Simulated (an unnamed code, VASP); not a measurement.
TiNbP: VASP beside the unnamed code

```xyz
9
Lattice="6.5330 0.0000 0.0000 -3.2665 5.6577 0.0000 0.0000 0.0000 3.3581" Properties=species:S:1:pos:R:3 pbc="T T T"
Nb    1.6568    0.0000    0.0000
Nb    2.4381    4.2229    0.0000
Nb   -0.8284    1.4348    0.0000
P    -0.0003    3.7720    0.0000
P     3.2668    1.8857    0.0000
P     0.0000    0.0000    1.6790
Ti    3.8786    0.0000    1.6790
Ti    1.3272    2.2987    1.6790
Ti   -1.9393    3.3590    1.6790
```

Alike in both runs: task single point; functional r2SCAN; k mesh 6 × 6 × 10; no spin polarisation.

|  | VASP | unnamed code |
| --- | --- | --- |
| version | VASP 6.6.1 | unnamed code |
| potentials or method | VASP PAW PBE potentials, release 64 (Nb_sv, P, Ti_sv) | PAW plane waves |
| plane-wave cutoff (eV) | 520 | 500 |
| occupations | fermi-dirac, width 0.1 eV | fermi-dirac |
| valence electrons in the cell | 90 | 90 |

|  | VASP | unnamed code | unnamed code less VASP |
| --- | --- | --- | --- |
| pressure (GPa) | 27.8 | 27.9 | +0.03 |
| rms of the force components (eV/Å) | 0.548 | 0.559 | +0.0108 |

VASP's potentials were made for PBE, not for r2SCAN. The unnamed code's warnings: structure snapped to symmetry.
